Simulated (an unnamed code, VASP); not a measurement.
# Sr3Cl in VASP and in the unnamed code

```xyz
4
Lattice="4.9441 0.0000 0.0000 0.0000 4.9441 0.0000 0.0000 0.0000 4.9441" Properties=species:S:1:pos:R:3 pbc="T T T"
Sr    0.0000    2.4721    2.4721
Sr    2.4721    0.0000    2.4721
Sr    2.4721    2.4721    0.0000
Cl    0.0000    0.0000    0.0000
```

Alike in both runs: task relaxation of cell and atoms; functional PBE; k mesh 4 × 4 × 4; occupations gaussian, width 0.1 eV; no spin polarisation.

|  | VASP | unnamed code |
| --- | --- | --- |
| version | VASP 6.6.1 | unnamed code |
| potentials or method | VASP PAW PBE potentials, release 64 (Sr_sv, Cl), cutoff 600 eV | scalar-relativistic, plane waves, PAW |
| valence electrons in the cell | 37 | 37 |

The unnamed code gave:

| Quantity | Value |
| --- | --- |
| gap on the k mesh at the Fermi level, each at its own relaxed structure (eV) | none |
| relaxed volume (Å³/atom) | 47.29 |
| relaxed cell length with the largest relative difference (Å) | 5.740 |

Problem. Which values does VASP return?

Solution. gap on the k mesh at the Fermi level, each at its own relaxed structure (eV): none; relaxed volume (Å³/atom): 47.52; relaxed cell length with the largest relative difference (Å): 5.750.

A gap of «none» marks a metal or a gap that the smearing closes.

Noted on VASP's run: the volume moved by over 15 %.

Time and hardware:

- unnamed code: 13 s of wall time on 1 thread of an Arm Neoverse V2, started by `dft run input.yaml --threads 1 --pin off --max-ram 2560MiB --backend cpu --events-out ev --progress --plain --runs-dir out`.

Each time is that of a single run on a host shared with other jobs, which can slow it. The unnamed code's time covers its whole relaxation, of 6 steps. The unnamed code was a development build. These times show the scale of the cost.
